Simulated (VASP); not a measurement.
The system is Tb3YPb.

```
CELL_PARAMETERS angstrom
4.98152 0.00000 0.00000
-2.49076 4.31412 0.00000
0.00000 0.00000 7.25174
ATOMIC_POSITIONS crystal
Tb 0.47059 0.00000 0.50000
Tb 0.00000 0.47059 0.50000
Tb 0.52941 0.52941 0.50000
Y 0.00000 0.00000 0.00000
Pb 0.00000 0.00000 0.50000
```

The cell was generated, and may not be a known phase.

```yaml
Program: VASP 6.6.1
Task: relaxation of cell and atoms
Functional: PBE
Potentials_or_basis: VASP PAW PBE potentials, release 64 (Tb_3, Y_sv, Pb_d), 4f in core
Cutoff: 500 eV
k_mesh: 4 × 4 × 3
Occupations: gaussian, width 0.2 eV
Spin: no spin polarisation
```

At the start: pressure 46.5 GPa; volume 31.17 Å³/atom.

How do energy, volume and symmetry change on relaxing?

Over 11 steps the energy falls by 3307.4 meV/atom and the volume is 42.93 Å³/atom (+37.7 %); space group P-62m (No. 189, to 0.1 Å) before, P6/mmm (No. 191, to 0.1 Å).

The path:
```tsv
step	energy change (eV)	largest force (eV/Å)	pressure (GPa)	volume (Å³)
1	0.0000	3.9390	46.47	155.85
2	-10.1728	0.0517	-6.81	410.76
3	-15.4047	0.0226	-3.13	265.07
4	-15.4330	0.0303	-2.85	261.28
5	-15.4510	0.0504	-2.20	253.69
6	-15.4515	0.0440	-2.40	255.84
7	-16.1789	0.0410	-1.93	234.80
8	-14.3738	0.0401	9.48	179.75
9	-16.4374	0.0409	-1.27	224.19
10	-16.5247	0.0416	0.28	210.76
11	-16.5368	0.0414	-0.27	214.64
```

Final structure:
```
CELL_PARAMETERS angstrom
6.50561 0.00000 0.00000
-3.25281 5.63402 0.00000
0.00000 0.00000 5.85591
ATOMIC_POSITIONS crystal
Tb 0.49716 0.00000 0.50000
Tb 0.00000 0.49716 0.50000
Tb 0.50284 0.50284 0.50000
Y 0.00000 0.00000 0.00000
Pb 0.00000 0.00000 0.50000
```

Caveat: the k points lie up to 0.36 Å⁻¹ apart in the final cell, too coarse for converged energies and pressures of a metal; the volume moved by over 15 % at a fixed basis, so the end points are rough; the relaxation stopped at a loose force limit of 0.08 eV/Å, so its end isn't a converged minimum.

The PBE cell relaxation behind this (5 atoms in its input) took 15 min of wall time on one MPI rank of Intel Xeon 6975P-C (Granite Rapids). Command: `mpirun -np 1 vasp_std > vasp.out`. The host was shared with other jobs, which can slow a run.
